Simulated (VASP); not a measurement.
# ZnSe (F-43m) in VASP: notebook

The runs below take ZnSe through single point, with PBEsol, r2SCAN.

Program: VASP 6.6.1. These are calculated values, not measurements. Logs are shortened: lines on timing, memory, paths and dates and some standing lists are left out, and cuts for length are marked.

### Step 1. The cell of the first run

It takes space group F-43m (No. 216, cubic). The conventional cell has a = 5.633 Å, b = 5.633 Å, c = 5.633 Å, α = 90.00°, β = 90.00°, γ = 90.00°. Within 3.2 Å of Zn (site symmetry -43m) lie 4 Se at 2.44 Å. Se (site symmetry -43m) has 4 Zn at 2.44 Å within 3.2 Å.

### Step 2. Single point, PBEsol

INCAR

```
ALGO = Normal ; EDIFF = 1E-6
ENCUT = 400 ; GGA = PS
GGA_COMPAT = False ; ISIF = 2
ISMEAR = -1 ; LASPH = True
LCHARG = True ; LELF = True
LREAL = False ; LVHAR = True
LWAVE = False ; NBANDS = 36
NELM = 120 ; PREC = Accurate
SIGMA = 0.05
```

KPOINTS

```
k-points
0
Gamma
  6 6 3
```

POSCAR

```
ZnSe
1.0
    2.8166860000     -2.8166860000      0.0000000000
    0.0000000000      2.8166860000     -2.8166860000
    5.6333730000      5.6333730000      5.6333730000
Zn Se
3 3
Direct
    0.0000000000      0.0000000000      0.0000000000
    0.3333330000      0.6666670000      0.3333330000
    0.6666670000      0.3333330000      0.6666670000
    0.0000000000      0.0000000000      0.2500000000
    0.3333330000      0.6666670000      0.5833330000
    0.6666670000      0.3333330000      0.9166670000
```

Potentials or basis: VASP PAW PBE potentials, release 64 (Zn, Se).

Started as:

```bash
> cat potpaw_PBE.64/Zn/POTCAR potpaw_PBE.64/Se/POTCAR > POTCAR
> mpirun -np 1 vasp_std > vasp.out
```

OUTCAR:

```text
EDIFF = 1E-6
   ENCUT = 400
   GGA = PS
   ISIF = 2
   ISMEAR = -1
   LASPH = True
   LREAL = False
   NELM = 120
   PREC = Accurate

 ion  position               nearest neighbor table
   1  0.000  0.000  0.000-   6 2.44   6 2.44   6 2.44   4 2.44
   2  0.333  0.667  0.333-   4 2.44   4 2.44   4 2.44   5 2.44
   3  0.667  0.333  0.667-   5 2.44   5 2.44   6 2.44   5 2.44
   4  0.000  0.000  0.250-   2 2.44   2 2.44   2 2.44   1 2.44
   5  0.333  0.667  0.583-   3 2.44   3 2.44   2 2.44   3 2.44
   6  0.667  0.333  0.917-   1 2.44   1 2.44   1 2.44   3 2.44

  LATTYP: Found a hexagonal cell.
 ALAT       =     3.9833955421
 C/A-ratio  =     2.4494901776

  Lattice vectors:

 A1 = (   2.8166860000,  -2.8166860000,   0.0000000000)
 A2 = (   0.0000000000,   2.8166860000,  -2.8166860000)
 A3 = (   5.6333730000,   5.6333730000,   5.6333730000)

Analysis of symmetry for initial positions (statically):
=====================================================================
 Subroutine PRICEL returns following result:

  LATTYP: Found a face centered cubic cell.
 ALAT       =     5.6333670333

  Lattice vectors:

 A1 = (   2.8166835166,   0.0000003333,   2.8166835166)
 A2 = (   2.8166835166,   2.8166863333,  -0.0000024834)
 A3 = (   0.0000059667,   2.8166863333,   2.8166919667)

   3 primitive cells build up your supercell.

 Routine SETGRP: Setting up the symmetry group for a
 hexagonal supercell.

 Subroutine GETGRP returns: Found  6 space group operations
 (whereof  6 operations were pure point group operations)
 out of a pool of 24 trial point group operations.

The static configuration has the point symmetry C_3v.

Analysis of symmetry for dynamics (positions and initial velocities):
=====================================================================
 Subroutine PRICEL returns following result:

  LATTYP: Found a face centered cubic cell.
 ALAT       =     5.6333670333

  Lattice vectors:

 A1 = (   2.8166835166,   0.0000003333,   2.8166835166)
 A2 = (   2.8166835166,   2.8166863333,  -0.0000024834)
 A3 = (   0.0000059667,   2.8166863333,   2.8166919667)

   3 primitive cells build up your supercell.

 Routine SETGRP: Setting up the symmetry group for a
 hexagonal supercell.

 Subroutine GETGRP returns: Found  6 space group operations
 (whereof  6 operations were pure point group operations)
 out of a pool of 24 trial point group operations.

The dynamic configuration has the point symmetry C_3v.

 Subroutine INISYM returns: Found  6 space group operations
 (whereof  6 operations are pure point group operations),
 and found     3 'primitive' translations

----------------------------------------------------------------------------------------

                                     Primitive cell

  volume of cell :      44.6936

  direct lattice vectors                    reciprocal lattice vectors
     2.816683517  0.000000333  2.816683517     0.177514274 -0.177513940  0.177513209
     2.816683517  2.816686333 -0.000002483     0.177513564  0.177513564 -0.177513585
     0.000005967  2.816686333  2.816691967    -0.177513585  0.177513564  0.177513564

  length of vectors
     3.983392030  3.983394022  3.983399997     0.307462934  0.307462524  0.307462524

  position of ions in fractional coordinates (direct lattice)
     0.000000000  0.000000000  0.000000000
     0.250000000  0.250000000  0.250000000

  ion indices of the primitive-cell ions
   primitive index   ion index
                 1           1
                 2           4

----------------------------------------------------------------------------------------

 KPOINTS: k-points

Automatic generation of k-mesh.
 Grid dimensions read from file:
 generate k-points for:    6    6    3

 Generating k-lattice:

  Cartesian coordinates                     Fractional coordinates (reciprocal lattice)
     0.039447461 -0.019723730 -0.019723730     0.166666667  0.000000000  0.000000000
     0.019723730  0.019723730 -0.039447461     0.000000000  0.166666667  0.000000000
     0.019723727  0.019723727  0.019723727     0.000000000  0.000000000  0.333333333

  Length of vectors
     0.048313076  0.048313076  0.034162497

  Shift w.r.t. Gamma in fractional coordinates (k-lattice)
     0.000000000  0.000000000  0.000000000

 Subroutine IBZKPT returns following result:
 ===========================================

 Found     17 irreducible k-points:

 Following reciprocal coordinates:
            Coordinates               Weight
  0.000000  0.000000  0.000000      1.000000
  0.166667  0.000000  0.000000      6.000000
  0.333333  0.000000  0.000000      6.000000
  0.500000  0.000000  0.000000      3.000000
  0.166667  0.166667  0.000000      6.000000
  0.333333  0.166667 -0.000000     12.000000
[... 9 lines left out ...]
 -0.166667  0.500000  0.333333     12.000000
  0.333333  0.333333  0.333333      4.000000
   k-points           NKPTS =     17   k-points in BZ     NKDIM =     17   number of bands    NBANDS=     36
   number of dos      NEDOS =    301   number of ions     NIONS =      6
   total plane-waves  NPLWV =  50176
   dimension x,y,z NGX =    28 NGY =   28 NGZ =   64
   dimension x,y,z NGXF=    56 NGYF=   56 NGZF=  128
   ions per type =               3   3
   NGX,Y,Z   is equivalent  to a cutoff of  11.69, 11.69, 10.90 a.u.
   NGXF,Y,Z  is equivalent  to a cutoff of  23.37, 23.37, 21.81 a.u.
 SYSTEM =  unknown system
   PREC   = accura    normal or accurate (medium, high low for compatibility)
   ISTART =      0    job   : 0-new  1-cont  2-samecut
   ICHARG =      2    charge: 1-file 2-atom 10-const
   ISPIN  =      1    spin polarized calculation?
   LNONCOLLINEAR =      F non collinear calculations
   LSORBIT =      F    spin-orbit coupling
   LASPH  =      T    aspherical Exc in radial PAW
   ENCUT  =  400.0 eV  29.40 Ry    5.42 a.u.   6.50  6.50 15.91*2*pi/ulx,y,z
   NELM   =    120;   NELMIN=  2; NELMDL= -5     # of ELM steps
   EDIFF  = 0.1E-05   stopping-criterion for ELM
   LREAL  =      F    real-space projection
   EDIFFG = 0.1E-04   stopping-criterion for IOM
   NSW    =      0    number of steps for IOM
   IBRION =     -1    ionic relax: 0-MD 1-quasi-New 2-CG
   NFREE  =      0    steps in history (QN), initial steepest desc. (CG)
   ISIF   =      2    stress and relaxation
   ISYM   =      2    0-nonsym 1-usesym 2-fastsym
   POTIM  = 0.5000    time-step for ionic-motion
   TEBEG  =    0.0;   TEEND  =   0.0 temperature during run
   PSTRESS=    0.0 pullay stress
   NELECT =      54.0000    total number of electrons
   NUPDOWN=      -1.0000    fix difference up-down
   EMIN   =  10.00;   EMAX   =-10.00  energy-range for DOS
   EFERMI =   0.00;   METHOD = LEGACY
   ISMEAR =    -1;   SIGMA  =   0.05  broadening in eV -4-tet -1-fermi 0-gaus
   EFERMI_NEDOS =   21; number of points for ismear=-14 and -15
   IALGO  =     38    algorithm
   IMIX   =      4    mixing-type and parameters
     AMIX     =   0.40;   BMIX     =  1.00
     AMIX_MAG =   1.60;   BMIX_MAG =  1.00
  volume/ion in A,a.u.               =      22.35       150.80
  Fermi-wavevector in a.u.,A,eV,Ry     =   1.208975  2.284631 19.886544  1.461620
  Thomas-Fermi vector in A             =   2.344566
   LORBIT       =      0    0 simple, 1 ext, 2 COOP (PROOUT), +10 PAW based schemes
   GGA     = PS    functional components
   LHFCALC =     F    Hartree Fock is set to
   AEXX    =    0.0000 exact exchange contribution
   IVDW    =     0    specifies the selected vdW correction
   LEPSILON=     F    determine dielectric tensor
   LRPA    =     F    only Hartree local field effects (RPA)
 non-spin polarized calculation
  energy-cutoff  :      400.00
  volume of cell :      134.08
 maximum number of plane-waves:      2515
 NGX is ok and might be reduce to    28
   NGX = 13   NGY = 13   NGZ = 31

 number of electron      53.9999985 magnetization

 Free energy of the ion-electron system (eV)
  ---------------------------------------------------
  ext. energy  EPLUGINS =         0.00000000
  ---------------------------------------------------
  free energy    TOTEN  =       -20.30560598 eV

  energy without entropy =      -20.30560579  energy(sigma->0) =      -20.30560588

 E-fermi :   2.2988     XC(G=0):  -9.6086

 val. band max:        1.6476060791   @ k =   0.0000   0.0000   0.0000
 cond. band min:       2.8888091229   @ k =   0.0000   0.0000   0.0000
 fundamental gap:      1.2412030439
 Fermi energy:         2.2987583283

 k-point     1 :       0.0000    0.0000    0.0000
  band No.  band energies     occupation
      1     -11.7579      2.00000
      2     -11.1644      2.00000
      3     -11.1643      2.00000
      4      -4.9766      2.00000
      5      -4.9763      2.00000
      6      -4.9763      2.00000
[... 28 lines left out ...]
     35       8.0507      0.00000
     36       8.0507      0.00000

 k-point     2 :       0.1667    0.0000    0.0000
  band No.  band energies     occupation
      1     -11.5942      2.00000
      2     -11.0551      2.00000
      3     -11.0473      2.00000
      4      -4.9741      2.00000
      5      -4.9479      2.00000
      6      -4.9459      2.00000
[... 28 lines left out ...]
     35       7.9359      0.00000
     36       8.5205      0.00000

 k-point     3 :       0.3333    0.0000    0.0000
  band No.  band energies     occupation
      1     -11.2004      2.00000
      2     -10.8556      2.00000
      3     -10.7888      2.00000
      4      -4.9500      2.00000
      5      -4.9266      2.00000
      6      -4.8856      2.00000
[... 28 lines left out ...]
     35       8.6600      0.00000
     36       9.0743      0.00000
[... 469 lines left out ...]
 k-point    16 :      -0.1667    0.5000    0.3333
  band No.  band energies     occupation
      1     -10.9325      2.00000
      2     -10.7761      2.00000
      3     -10.6768      2.00000
      4      -4.9195      2.00000
      5      -4.8810      2.00000
      6      -4.8640      2.00000
[... 28 lines left out ...]
     35       8.5495      0.00000
     36       9.4864      0.00000

 k-point    17 :       0.3333    0.3333    0.3333
  band No.  band energies     occupation
      1     -10.7168      2.00000
      2     -10.7167      2.00000
      3     -10.7165      2.00000
      4      -4.8683      2.00000
      5      -4.8683      2.00000
      6      -4.8681      2.00000
[... 28 lines left out ...]
     35       8.8784      0.00000
     36       8.8784      0.00000

------------------------ aborting loop because EDIFF is reached ----------------------------------------

  FORCE on cell =-STRESS in cart. coord.  units (eV):
  Direction    XX          YY          ZZ          XY          YZ          ZX
  --------------------------------------------------------------------------------------
  -------------------------------------------------------------------------------------
  Total        0.0162421      0.0162421      0.0162421     -0.0188950     -0.0188950     -0.0188950
  in kB        0.1940826      0.1940826      0.1940826     -0.2257824     -0.2257824     -0.2257824
  external PRESSURE =       0.1940826 kB  Pullay stress =       0.0000000 kB

 VOLUME and BASIS-vectors are now :
 -----------------------------------------------------------------------------
  energy-cutoff  :      400.00
  volume of cell :      134.08
      direct lattice vectors                 reciprocal lattice vectors
     2.816686000 -2.816686000  0.000000000     0.236684766 -0.118342383 -0.118342383
     0.000000000  2.816686000 -2.816686000     0.118342383  0.118342383 -0.236684766
     5.633373000  5.633373000  5.633373000     0.059171181  0.059171181  0.059171181

 POSITION                                       TOTAL-FORCE (eV/Angst)
 -----------------------------------------------------------------------------------
      0.00000      0.00000      0.00000         0.000721      0.000721      0.000721
      2.81668      2.81669     -0.00000         0.000721      0.000721      0.000721
      5.63338      2.81669      2.81669         0.000721      0.000721      0.000721
      1.40834      1.40834      1.40834        -0.000721     -0.000721     -0.000721
      4.22503      4.22503      1.40834        -0.000721     -0.000721     -0.000721
      7.04172      4.22503      4.22503        -0.000721     -0.000721     -0.000721
 -----------------------------------------------------------------------------------
    total drift:                               -0.000020     -0.000015     -0.000018

  FREE ENERGIE OF THE ION-ELECTRON SYSTEM (eV)
  ---------------------------------------------------
  free  energy   TOTEN  =       -20.3056059755 eV

  energy  without entropy=      -20.3056057867  energy(sigma->0) =      -20.30560588
```

Run time: 1.9 min. Hardware: 1 thread of Intel Xeon (Emerald Rapids), shared host; peak memory 0.23 GiB.

Results:

| Property | Result |
| --- | --- |
| Free energy | -20.3056 eV |
| Pressure | 0.0 GPa |
| Band gap on the k mesh | 1.24 eV |

Caveat: the PAW data sets were made with another functional, which shifts forces and pressure a little.

### Step 3. Single point, r2SCAN

POSCAR is that of step 2.

INCAR.step1

```
PREC = Accurate
ENCUT = 440
ISMEAR = -1
SIGMA = 0.05
LREAL = False
LASPH = True
NELM = 120
NBANDS = 36
GGA = PE
ALGO = Normal
EDIFF = 1E-5
LWAVE = True
LCHARG = False
GGA_COMPAT = False
```

INCAR.step2

```
PREC = Accurate
ENCUT = 440
EDIFF = 1E-6
ISMEAR = -1
SIGMA = 0.05
LREAL = False
LASPH = True
NELM = 120
ALGO = Normal
ISIF = 2
LWAVE = False
LCHARG = False
METAGGA = R2SCAN
LMIXTAU = True
NBANDS = 36
ISTART = 1
GGA_COMPAT = False
```

KPOINTS

```
regular mesh
0
Gamma
  4 4 2
```

Potentials or basis: VASP PAW PBE potentials, release 64 (Zn, Se).

Started as:

```bash
> cat potpaw_PBE.64/Zn/POTCAR potpaw_PBE.64/Se/POTCAR > POTCAR
> cp INCAR.step1 INCAR
> mpirun -np 1 vasp_std > vasp.out
> cp INCAR.step2 INCAR
> mpirun -np 1 vasp_std > vasp.out
```

It took 2 min on 1 thread of Intel Xeon 8481C, shared host; peak memory 0.24 GiB.

The run converged. Its results:

```yaml
Free_energy: -74.6191 eV
Pressure: 1.3 GPa
Largest_force: 0.011 eV/Å
Band_gap_on_the_k_mesh: 1.94 eV
```

Forces in eV/Å, atoms in the order of the input:
```
Zn   0.006  0.006  0.006
Zn   0.006  0.006  0.006
Zn   0.006  0.006  0.006
Se  -0.006 -0.006 -0.006
Se  -0.006 -0.006 -0.006
Se  -0.006 -0.006 -0.006
```

Levels at points of the mesh, in eV from the valence-band top:
| k point | band 24 | band 25 | band 26 | band 27 | band 28 | band 29 | band 30 | band 31 |
| --- | --- | --- | --- | --- | --- | --- | --- | --- |
| (0.00, 0.00, 0.00) | -0.71 | 0.00 | 0.00 | 0.00 | 1.94 | 3.23 | 3.23 | 6.30 |
| (0.50, 0.00, 0.00) | -1.96 | -1.96 | -1.31 | -1.31 | 3.28 | 3.86 | 4.16 | 4.16 |
| (0.00, 0.00, 0.50) | -0.26 | -0.26 | -0.26 | -0.26 | 3.08 | 3.14 | 3.14 | 6.39 |
| (0.50, 0.00, 0.50) | -2.00 | -2.00 | -0.91 | -0.91 | 3.08 | 3.84 | 3.84 | 5.06 |

Caveat: the k points lie up to 0.46 Å⁻¹ apart; the PAW data sets were made with another functional, which shifts forces and pressure a little.
